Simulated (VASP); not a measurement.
## SrCu15O8 (a cell with a defect): electric field gradients with r2SCAN

The system is SrCu15O8 (a cell with a defect).

```
Sr Cu O
1.0
    -4.26000    4.26000    4.26000
     4.26000   -4.26000    4.26000
     4.26000    4.26000   -4.26000
Sr Cu O
1 15 8
Direct
  0.25000 0.25000 0.25000
  0.75000 0.75000 0.25000
  0.75000 0.25000 0.75000
  0.25000 0.75000 0.75000
  0.78113 0.52627 0.52627
  0.25000 0.98627 0.51373
  0.25000 0.51373 0.98627
  0.71887 0.97373 0.97373
  0.52627 0.52627 0.78113
  0.97373 0.97373 0.71887
  0.98627 0.51373 0.25000
  0.51373 0.98627 0.25000
  0.52627 0.78113 0.52627
  0.98627 0.25000 0.51373
  0.97373 0.71887 0.97373
  0.51373 0.25000 0.98627
  0.94496 0.94496 0.94496
  0.49706 0.49706 0.00846
  0.49706 0.00846 0.49706
  0.00846 0.49706 0.49706
  0.55504 0.55504 0.55504
  0.00294 0.00294 0.49154
  0.00294 0.49154 0.00294
  0.49154 0.00294 0.00294
```

```
Program                : VASP 6.6.1
Task                   : electric field gradients
Functional             : r2SCAN
Potentials or basis    : VASP PAW PBE potentials, release 64 (Sr_sv, Cu, O)
Cutoff                 : 520 eV
k mesh                 : 3 × 3 × 3
Occupations            : fermi-dirac, width 0.01 eV
Spin                   : no spin polarisation
Dipole correction      : no
Charge                 : 1
Further INCAR settings : LREAL = Auto; ALGO = Normal; EDIFF = 1e-08; NBANDS = 130; NELECT = 222.0
```

```json
{"Largest force": "0.238 eV/Å", "Largest electric field gradient by atom": "Sr -283.3; Cu -66.9, -72.0, -68.0 (each value once); O -97.6, +11.5 (each value once) V/Å²"}
```

Forces on the atoms (eV/Å):
```
Sr   0.000  0.000  0.000
Cu   0.000  0.000  0.000
Cu   0.000  0.000  0.000
Cu   0.000  0.000  0.000
Cu   0.028  0.036  0.036
Cu   0.000  0.001 -0.001
Cu   0.000 -0.001  0.001
Cu  -0.028 -0.036 -0.036
Cu   0.036  0.036  0.028
Cu  -0.036 -0.036 -0.028
Cu   0.001 -0.001  0.000
Cu  -0.001  0.001  0.000
Cu   0.036  0.028  0.036
Cu   0.001  0.000 -0.001
Cu  -0.036 -0.028 -0.036
Cu  -0.001  0.000  0.001
O   -0.137 -0.137 -0.137
O   -0.004 -0.004  0.038
O   -0.004  0.038 -0.004
O    0.038 -0.004 -0.004
O    0.137  0.137  0.137
O    0.004  0.004 -0.038
O    0.004 -0.038  0.004
O   -0.038  0.004  0.004
```

Levels at points of the mesh, in eV from the Fermi level:
| k point | band 107 | band 108 | band 109 | band 110 | band 111 | band 112 | band 113 | band 114 | band 115 | band 116 |
| --- | --- | --- | --- | --- | --- | --- | --- | --- | --- | --- |
| (0.00, 0.00, 0.00) | -0.72 | -0.41 | -0.28 | -0.28 | -0.28 | 0.62 | 1.44 | 1.44 | 1.78 | 1.78 |

Electric field gradients, principal values (V/Å²):
| atom | least | middle | greatest (by size) |
| --- | --- | --- | --- |
| 1 Sr | 141.661 | 141.661 | -283.322 |
| 2 Cu | 24.070 | 42.846 | -66.916 |
| 3 Cu | 24.070 | 42.846 | -66.916 |
| 4 Cu | 24.070 | 42.846 | -66.916 |
| 5 Cu | 30.532 | 41.466 | -71.998 |
| 6 Cu | 29.639 | 38.400 | -68.039 |
| 7 Cu | 29.639 | 38.400 | -68.039 |
| 8 Cu | 30.532 | 41.466 | -71.998 |
| 9 Cu | 30.532 | 41.466 | -71.998 |
| 10 Cu | 30.532 | 41.466 | -71.998 |
| 11 Cu | 29.639 | 38.400 | -68.039 |
| 12 Cu | 29.639 | 38.400 | -68.039 |
| 13 Cu | 30.532 | 41.466 | -71.998 |
| 14 Cu | 29.639 | 38.400 | -68.039 |
| 15 Cu | 30.532 | 41.466 | -71.998 |
| 16 Cu | 29.639 | 38.400 | -68.039 |
| 17 O | 48.779 | 48.779 | -97.558 |
| 18 O | -3.454 | -8.067 | 11.521 |
| 19 O | -3.454 | -8.067 | 11.521 |
| 20 O | -3.454 | -8.067 | 11.521 |
| 21 O | 48.779 | 48.779 | -97.558 |
| 22 O | -3.454 | -8.067 | 11.521 |
| 23 O | -3.454 | -8.067 | 11.521 |
| 24 O | -3.454 | -8.067 | 11.521 |

Run time: 5.5 min on 1 × NVIDIA H100 80GB with 1 thread of AMD EPYC 7R13 Processor (Zen 3) (shared host), peak memory 1.6 GiB.

Caveat: the cell carries a net charge on a neutralising background, which shifts energy and pressure; the cell is charged against a uniform background, so pressure and absolute levels hang on convention; without QUAD_EFG the Cq values of the log hold for a quadrupole moment of 1 mb, not for the nuclei; the PAW data sets were made with another functional, which shifts forces and pressure a little.
